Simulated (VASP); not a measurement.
Write the native input for VASP 6.6.1 that does the following.

| Property | Result |
| --- | --- |
| Task | single point |
| Functional | PBE |
| Dispersion | D3(BJ) |
| Potentials or basis | VASP PAW PBE potentials, release 64 (Ti_sv, O) |
| Cutoff | 520 eV |
| k mesh | 9 × 9 × 1 |
| Occupations | gaussian, width 0.02 eV |
| Spin | no spin polarisation |
| Dipole correction | yes |
| Further INCAR settings | ALGO = Normal; EDIFF = 1e-06; NBANDS = 19; NELMDL = -8 |

The structure of TiO2 lies in POSCAR:

```
TiO2
1.0
    2.8780000000      0.0000000000      0.0000000000
   -1.4390000000      2.4924211121      0.0000000000
    0.0000000000      0.0000000000     32.0000000000
Ti O
1 2
Direct
    0.0000000000      0.0000000000      0.5000000000
    0.3333333333      0.6666666667      0.5302812500
    0.6666666667      0.3333333333      0.4697187500
```

The input as run:

INCAR

```
ALGO = Normal
DIPOL = 0.5 0.5 0.500
EDIFF = 1E-6
ENCUT = 520
GGA = PE
GGA_COMPAT = F
IDIPOL = 3
ISIF = 2
ISMEAR = 0
IVDW = 12
LASPH = T
LCHARG = T
LDIPOL = T
LELF = T
LREAL = F
LVACPOTAV = T
LVHAR = T
LWAVE = F
NBANDS = 19
NELM = 120
NELMDL = -8
PREC = Accurate
SIGMA = 0.02
```

KPOINTS

```
k-points
0
Gamma
  9 9 1
```

Potentials or basis: VASP PAW PBE potentials, release 64 (Ti_sv, O).

The run is started by

```sh
$ cat potpaw_PBE.64/Ti_sv/POTCAR potpaw_PBE.64/O/POTCAR > POTCAR
$ mpirun -np 1 vasp_std > vasp.out
```

Results of the run:

```
Largest force                          : 1.016 eV/Å
Band gap on the k mesh                 : 3.07 eV (least direct gap 3.11 eV)
Dispersion energy per atom             : -0.145 eV
Ionisation potential of the upper face : 8.47 eV
```

Run time: 74 s on 1 thread of Intel(R) Xeon(R) 6975P-C (Granite Rapids) (shared host), peak memory 0.38 GiB.
